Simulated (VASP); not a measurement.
# Al6Cu4H3N in VASP: a series of runs

The runs below take Al6Cu4H3N through single point, with PBEsol.

Program: VASP 6.6.1. These are calculated values, not measurements. Logs are shortened: lines on timing, memory, paths and dates and some standing lists are left out, and cuts for length are marked.

## (1) The cell of the first run

The cell holds a slab with vacuum, 14 atoms: a = 4.828 Å, b = 4.877 Å, c = 25.157 Å, α = 90.00°, β = 90.00°, γ = 119.67°.

## (2) Single point, PBEsol

Input file INCAR:

```
  ALGO = Normal
  DIPOL = 0.5 0.5 0.509
  EDIFF = 1E-7
  ENCUT = 520
  GGA = PS
  IDIPOL = 3
  ISIF = 2
  ISMEAR = 0
  LASPH = T
  LCHARG = T
  LDIPOL = T
  LELF = T
  LREAL = F
  LVACPOTAV = T
  LVHAR = T
  LWAVE = F
  NBANDS = 48
  NELM = 100
  PREC = Accurate
  SIGMA = 0.1
```

Input file KPOINTS:

```
k-points
0
Gamma
  7 7 1
```

Input file POSCAR:

```
Al6Cu4H3N
1.0
    4.8278486178      0.0000000000      0.0000000000
   -2.4139243089      4.2377626279      0.0000000000
    0.0000000000      0.0000000000     25.1569833343
Al Cu N H
6 4 1 3
Direct
    0.7500000000      0.5000000000      0.3378783492
    0.2500000000      0.5000000000      0.3989795536
    0.9106024505      0.8214799879      0.4515705784
    0.5902727470      0.1811287016      0.4509480351
    0.2513686380      0.5031683161      0.5104140604
    0.7486538790      0.4982282202      0.5609045342
    0.7500000000      0.0000000000      0.3684289514
    0.2500000000      0.0000000000      0.3684289514
    0.2516735438      0.0031310166      0.5356600153
    0.7511799806      0.0040552677      0.5355093835
    0.7815073109      0.5965420705      0.6422180676
    0.6768621517      0.7358708496      0.6457630053
    0.6821916675      0.4118625122      0.6687529180
    1.0213230945      0.7388220103      0.6496817215
```

Potentials or basis: VASP PAW PBE potentials, release 64 (Al, Cu, N, H).

Started as:

```sh
cat potpaw_PBE.64/Al/POTCAR potpaw_PBE.64/Cu/POTCAR potpaw_PBE.64/N/POTCAR potpaw_PBE.64/H/POTCAR > POTCAR
mpirun -np 1 vasp_std > vasp.out
```

OUTCAR:

```text
EDIFF = 1E-7
   ENCUT = 520
   GGA = PS
   ISIF = 2
   ISMEAR = 0
   LASPH = T
   LREAL = F
   NELM = 100
   PREC = Accurate

 ion  position               nearest neighbor table
   1  0.750  0.500  0.338-   7 2.56   8 2.56   7 2.56   8 2.56   2 2.86   2 2.86   4 3.15   3 3.17

   2  0.250  0.500  0.399-   7 2.56   8 2.56   8 2.56   7 2.56   5 2.80   1 2.86   1 2.86   4 3.06
                             4 3.06   3 3.07   3 3.07   3 3.17   4 3.17
   3  0.911  0.821  0.452-   7 2.53   8 2.53  10 2.55   9 2.55   4 2.71   4 2.85   4 2.86   2 3.07
                             2 3.07   6 3.07   5 3.14   5 3.14   2 3.17   1 3.17   5 3.25
   4  0.590  0.181  0.451-   8 2.52   7 2.52  10 2.56   9 2.56   3 2.71   3 2.85   3 2.86   2 3.06
                             2 3.06   6 3.08   1 3.15   5 3.15   5 3.15   2 3.17   5 3.24
   5  0.251  0.503  0.510-  10 2.52   9 2.52  10 2.52   9 2.52   6 2.73   6 2.73   2 2.80   3 3.14
                             3 3.14   4 3.15   4 3.15   4 3.24   3 3.25
   6  0.749  0.498  0.561-  11 2.09  10 2.50   9 2.50   9 2.54  10 2.54   5 2.73   5 2.73   3 3.07
                             4 3.08
   7  0.750  0.000  0.368-   8 2.41   8 2.41   4 2.52   3 2.53   1 2.56   1 2.56   2 2.56   2 2.56

   8  0.250  0.000  0.368-   7 2.41   7 2.41   4 2.52   3 2.53   1 2.56   2 2.56   2 2.56   1 2.56

   9  0.252  0.003  0.536-  10 2.41  10 2.42   6 2.50   5 2.52   5 2.52   6 2.54   3 2.55   4 2.56

  10  0.751  0.004  0.536-   9 2.41   9 2.42   6 2.50   5 2.52   5 2.52   6 2.54   3 2.55   4 2.56

  11  0.782  0.597  0.642-  13 1.03  14 1.03  12 1.03   6 2.09
  12  0.677  0.736  0.646-  11 1.03
  13  0.682  0.412  0.669-  11 1.03
  14  0.021  0.739  0.650-  11 1.03

  LATTYP: Found a base centered orthorhombic cell.
 ALAT       =     4.8278486178
 B/A-ratio  =     1.7555490917
 C/A-ratio  =     5.2108061635

  Lattice vectors:

 A1 = (   2.4139243089,  -4.2377626279,   0.0000000000)
 A2 = (   2.4139243089,   4.2377626279,   0.0000000000)
 A3 = (   0.0000000000,   0.0000000000,  25.1569833343)

Analysis of symmetry for initial positions (statically):
=====================================================================
 Subroutine PRICEL returns:
 Original cell was already a primitive cell.

 Routine SETGRP: Setting up the symmetry group for a
 base centered orthorhombic supercell.

 Subroutine GETGRP returns: Found  1 space group operations
 (whereof  1 operations were pure point group operations)
 out of a pool of  8 trial point group operations.

The static configuration has the point symmetry C_1 .

Analysis of symmetry for dynamics (positions and initial velocities):
=====================================================================
 Subroutine PRICEL returns:
 Original cell was already a primitive cell.

 Routine SETGRP: Setting up the symmetry group for a
 base centered orthorhombic supercell.

 Subroutine GETGRP returns: Found  1 space group operations
 (whereof  1 operations were pure point group operations)
 out of a pool of  8 trial point group operations.

The dynamic configuration has the point symmetry C_1 .

 Subroutine INISYM returns: Found  1 space group operations
 (whereof  1 operations are pure point group operations),
 and found     1 'primitive' translations

----------------------------------------------------------------------------------------

                                     Primitive cell

  volume of cell :     514.6937

  direct lattice vectors                    reciprocal lattice vectors
     4.827848618  0.000000000  0.000000000     0.207131598  0.117986788  0.000000000
    -2.413924309  4.237762628  0.000000000     0.000000000  0.235973576  0.000000000
     0.000000000  0.000000000 25.156983334     0.000000000  0.000000000  0.039750394

  length of vectors
     4.827848618  4.877054712 25.156983334     0.238378651  0.235973576  0.039750394

  position of ions in fractional coordinates (direct lattice)
     0.750000000  0.500000000  0.337878349
     0.250000000  0.500000000  0.398979554
     0.910602451  0.821479988  0.451570578
     0.590272747  0.181128702  0.450948035
     0.251368638  0.503168316  0.510414060
     0.748653879  0.498228220  0.560904534
     0.750000000  0.000000000  0.368428951
     0.250000000  0.000000000  0.368428951
     0.251673544  0.003131017  0.535660015
[... 42 lines left out ...]
     0.000000000  0.000000000  0.000000000

 Subroutine IBZKPT returns following result:
 ===========================================

 Found     25 irreducible k-points:

 Following reciprocal coordinates:
            Coordinates               Weight
  0.000000  0.000000  0.000000      1.000000
  0.142857  0.000000  0.000000      2.000000
  0.142857 -0.142857  0.000000      2.000000
  0.285714  0.000000  0.000000      2.000000
  0.285714 -0.285714  0.000000      2.000000
  0.428571  0.000000  0.000000      2.000000
[... 16 lines left out ...]
  0.428571  0.285714  0.000000      2.000000
  0.000000  0.428571  0.000000      2.000000
   k-points           NKPTS =     25   k-points in BZ     NKDIM =     25   number of bands    NBANDS=     48
   number of dos      NEDOS =    301   number of ions     NIONS =     14
   total plane-waves  NPLWV = 248832
   dimension x,y,z NGX =    36 NGY =   36 NGZ =  192
   dimension x,y,z NGXF=    72 NGYF=   72 NGZF=  384
   ions per type =               6   4   1   3
   NGX,Y,Z   is equivalent  to a cutoff of  12.40, 12.27, 12.69 a.u.
   NGXF,Y,Z  is equivalent  to a cutoff of  24.79, 24.54, 25.38 a.u.
 SYSTEM =  unknown system
   PREC   = accura    normal or accurate (medium, high low for compatibility)
   ISTART =      0    job   : 0-new  1-cont  2-samecut
   ICHARG =      2    charge: 1-file 2-atom 10-const
   ISPIN  =      1    spin polarized calculation?
   LNONCOLLINEAR =      F non collinear calculations
   LSORBIT =      F    spin-orbit coupling
   LASPH  =      T    aspherical Exc in radial PAW
   ENCUT  =  520.0 eV  38.22 Ry    6.18 a.u.   8.98  9.07 46.78*2*pi/ulx,y,z
   NELM   =    100;   NELMIN=  2; NELMDL= -5     # of ELM steps
   EDIFF  = 0.1E-06   stopping-criterion for ELM
   LREAL  =      F    real-space projection
   EDIFFG = 0.1E-05   stopping-criterion for IOM
   NSW    =      0    number of steps for IOM
   IBRION =     -1    ionic relax: 0-MD 1-quasi-New 2-CG
   NFREE  =      0    steps in history (QN), initial steepest desc. (CG)
   ISIF   =      2    stress and relaxation
   ISYM   =      2    0-nonsym 1-usesym 2-fastsym
   POTIM  = 0.5000    time-step for ionic-motion
   TEBEG  =    0.0;   TEEND  =   0.0 temperature during run
   PSTRESS=    0.0 pullay stress
   NELECT =      70.0000    total number of electrons
   NUPDOWN=      -1.0000    fix difference up-down
   EMIN   =  10.00;   EMAX   =-10.00  energy-range for DOS
   EFERMI =   0.00;   METHOD = LEGACY
   ISMEAR =     0;   SIGMA  =   0.10  broadening in eV -4-tet -1-fermi 0-gaus
   EFERMI_NEDOS =   21; number of points for ismear=-14 and -15
   IALGO  =     38    algorithm
   IMIX   =      4    mixing-type and parameters
     AMIX     =   0.40;   BMIX     =  1.00
     AMIX_MAG =   1.60;   BMIX_MAG =  1.00
  volume/ion in A,a.u.               =      36.76       248.09
  Fermi-wavevector in a.u.,A,eV,Ry     =   0.841895  1.590951  9.643634  0.708787
  Thomas-Fermi vector in A             =   1.956513
   LORBIT       =      0    0 simple, 1 ext, 2 COOP (PROOUT), +10 PAW based schemes
   GGA     = PS    functional components
   LHFCALC =     F    Hartree Fock is set to
   AEXX    =    0.0000 exact exchange contribution
   IVDW    =     0    specifies the selected vdW correction
   LEPSILON=     F    determine dielectric tensor
   LRPA    =     F    only Hartree local field effects (RPA)
 non-spin polarized calculation
 Gauss-broadening in eV      SIGMA  =   0.10
  energy-cutoff  :      520.00
  volume of cell :      514.69
 maximum number of plane-waves:     13911
   NGX = 17   NGY = 19   NGZ = 93

 dipolmoment           0.000000      0.000000      0.000047 electrons x Angstroem

 number of electron      70.0000029 magnetization

 dipolmoment           0.000000      0.000000     -0.299027 electrons x Angstroem

 Free energy of the ion-electron system (eV)
  ---------------------------------------------------
  ext. energy  EPLUGINS =         0.00000000
  ---------------------------------------------------
  free energy    TOTEN  =       -60.63887649 eV

  energy without entropy =      -60.60869476  energy(sigma->0) =      -60.62378563

 E-fermi :   0.4433     XC(G=0):  -4.3987

 val. band max:        0.4086900934   @ k =   0.1429   0.1429   0.0000
 cond. band min:       0.4457443889   @ k =   0.4286   0.1429   0.0000
 fundamental gap:      0.0370542956
 Fermi energy:         0.4432704296

 k-point     1 :       0.0000    0.0000    0.0000
  band No.  band energies     occupation
      1     -19.5496      2.00000
      2      -9.9120      2.00000
      3      -9.7465      2.00000
      4      -9.5472      2.00000
      5      -8.2290      2.00000
      6      -6.5467      2.00000
[... 1189 lines left out ...]
     46       4.4547      0.00000
     47       4.6490      0.00000

 [... further k-points ...]

 [bands above 47 left out]

------------------------ aborting loop because EDIFF is reached ----------------------------------------

  FORCE on cell =-STRESS in cart. coord.  units (eV):
  Direction    XX          YY          ZZ          XY          YZ          ZX
  --------------------------------------------------------------------------------------
  -------------------------------------------------------------------------------------
  Total       -0.6690737     -4.4985940     -0.5172019      0.0129979      0.0038278      0.0129554
  in kB       -2.0827433    -14.0035630     -1.6099850      0.0404610      0.0119153      0.0403284
  external PRESSURE =      -5.8987638 kB  Pullay stress =       0.0000000 kB

 VOLUME and BASIS-vectors are now :
 -----------------------------------------------------------------------------
  energy-cutoff  :      520.00
  volume of cell :      514.69
      direct lattice vectors                 reciprocal lattice vectors
     4.827848618  0.000000000  0.000000000     0.207131598  0.117986788  0.000000000
    -2.413924309  4.237762628  0.000000000     0.000000000  0.235973576  0.000000000
     0.000000000  0.000000000 25.156983334     0.000000000  0.000000000  0.039750394

 POSITION                                       TOTAL-FORCE (eV/Angst)
 -----------------------------------------------------------------------------------
      2.41392      2.11888      8.50000         0.003064     -0.001263      0.619366
      0.00000      2.11888     10.03712        -0.001232      0.012417     -0.135118
      2.41326      3.48124     11.36015        -0.000176     -0.007840      0.001844
      2.41252      0.76758     11.34449         0.000217      0.007941      0.004080
     -0.00104      2.13231     12.84048         0.001621     -0.000439     -0.010733
      2.41170      2.11137     14.11067        -0.001710      0.006284      0.014622
      3.62089      0.00000      9.26856         0.007208     -0.002763     -0.264516
      1.20696      0.00000      9.26856        -0.012319     -0.006008     -0.265128
      1.20748      0.01327     13.47559         0.000907     -0.003086      0.026581
      3.61679      0.01719     13.47180         0.001182     -0.003992      0.021428
      2.33299      2.52800     16.15627         0.000631      0.010647      0.019490
      1.49145      3.11845     16.24545        -0.008701     -0.010861     -0.006853
      2.29931      1.74538     16.82381         0.000355      0.009716     -0.018974
     -1.68052      3.13095     16.34403         0.008953     -0.010755     -0.006089
 -----------------------------------------------------------------------------------
    total drift:                                0.000428     -0.001131      0.006925

  FREE ENERGIE OF THE ION-ELECTRON SYSTEM (eV)
  ---------------------------------------------------
  free  energy   TOTEN  =       -60.6388764942 eV

  energy  without entropy=      -60.6086947650  energy(sigma->0) =      -60.62378563

 vacuum level on the upper side and lower side of the slab         2.080         4.725
```

Run time: 28 min. Hardware: 1 thread of Oxide Virtual Turin-like, shared host; peak memory 0.83 GiB.

Results:

```
Free energy            : -60.6389 eV
Largest force          : 0.619 eV/Å
Band gap on the k mesh : zero (bands 35 and 36 overlap by 1.13 eV)
```

Forces in eV/Å, atoms in the order of the input:
```
Al   0.003 -0.001  0.619
Al  -0.001  0.012 -0.135
Al   0.000 -0.008  0.002
Al   0.000  0.008  0.004
Al   0.002  0.000 -0.011
Al  -0.002  0.006  0.015
Cu   0.007 -0.003 -0.265
Cu  -0.012 -0.006 -0.265
Cu   0.001 -0.003  0.027
Cu   0.001 -0.004  0.021
N    0.001  0.011  0.019
H   -0.009 -0.011 -0.007
H    0.000  0.010 -0.019
H    0.009 -0.011 -0.006
```

Levels at points of the mesh, in eV from the Fermi level:
```tsv
k point	band 31	band 32	band 33	band 34	band 35	band 36	band 37	band 38	band 39	band 40
(0.00, 0.00, 0.00)	-1.36	-1.29	-1.19	-1.09	-0.62	-0.57	-0.23	0.02	1.21	1.76
```

Caveat: the PAW data sets were made with another functional, which shifts forces and pressure a little. With open d or f shells a metallic result of PBEsol can be an artefact of self-interaction; +U or a hybrid may open a gap.

## (3) Single point, PBEsol

Input file INCAR:

```
  PREC = Accurate
  ENCUT = 520
  EDIFF = 1E-6
  ISMEAR = 0
  SIGMA = 0.1
  LREAL = F
  LASPH = T
  NELM = 80
  ALGO = Normal
  ISIF = 2
  LWAVE = F
  LCHARG = T
  LDIPOL = T
  IDIPOL = 3
  DIPOL = 0.5 0.5 0.509
  GGA = PS
  LELF = T
  LVHAR = T
  LVACPOTAV = T
  NBANDS = 48
```

Input file KPOINTS:

```
regular mesh
0
Gamma
  7 7 1
```

Input file POSCAR:

```
Al6Cu4H3N
1.0
    4.8278486178      0.0000000000      0.0000000000
   -2.4139243089      4.2377626279      0.0000000000
    0.0000000000      0.0000000000     25.1569833343
Al Cu N H
6 4 1 3
Direct
    0.7500000000      0.5000000000      0.3378783492
    0.2500000000      0.5000000000      0.3989795536
    0.9106300944      0.8212197356      0.4515726848
    0.5903982961      0.1807507399      0.4510342999
    0.2512672453      0.5024167660      0.5104656451
    0.7489566065      0.4977912968      0.5608398585
    0.7500000000      0.0000000000      0.3684289514
    0.2500000000      0.0000000000      0.3684289514
    0.2518766607      0.0027793444      0.5356635238
    0.7510266629      0.0027911732      0.5356565524
    0.7965480100     -0.4070258821      0.6422479741
    0.7024240969     -0.5934299765      0.6684579633
    1.0385338000     -0.2677624657      0.6481396398
    0.6954350659     -0.2662645203      0.6480095499
```

Potentials or basis: VASP PAW PBE potentials, release 64 (Al, Cu, N, H).

Started as:

```sh
cat potpaw_PBE.64/Al/POTCAR potpaw_PBE.64/Cu/POTCAR potpaw_PBE.64/N/POTCAR potpaw_PBE.64/H/POTCAR > POTCAR
mpirun -np 1 vasp_std > vasp.out
```

Wall time 23 min (1 thread of Oxide Virtual Turin-like, shared host); peak memory 0.84 GiB.

The run converged. Its results:

```
Free energy            : -60.6390 eV
Largest force          : 0.621 eV/Å
Band gap on the k mesh : zero (bands 35 and 36 overlap by 1.14 eV)
```

Forces on the atoms (eV/Å):
```
Al   0.000 -0.001  0.621
Al   0.000  0.011 -0.132
Al   0.000 -0.008  0.002
Al   0.000  0.007 -0.003
Al   0.000  0.000 -0.014
Al   0.001  0.000  0.018
Cu   0.009 -0.005 -0.261
Cu  -0.009 -0.005 -0.261
Cu   0.004  0.001  0.019
Cu  -0.004  0.001  0.019
N    0.005 -0.008  0.022
H    0.001 -0.001 -0.015
H    0.008  0.001 -0.008
H   -0.015  0.007 -0.007
```

Levels at points of the mesh, in eV from the Fermi level:
| k point | band 32 | band 33 | band 34 | band 35 | band 36 | band 37 | band 38 | band 39 |
| --- | --- | --- | --- | --- | --- | --- | --- | --- |
| (0.00, 0.00, 0.00) | -1.28 | -1.19 | -1.09 | -0.62 | -0.57 | -0.23 | 0.01 | 1.21 |

Caveat: the PAW data sets were made with another functional, which shifts forces and pressure a little. With open d or f shells a metallic result of PBEsol can be an artefact of self-interaction; +U or a hybrid may open a gap.

The gap in the log of VASP goes by the Fermi energy; the results here count the filled bands.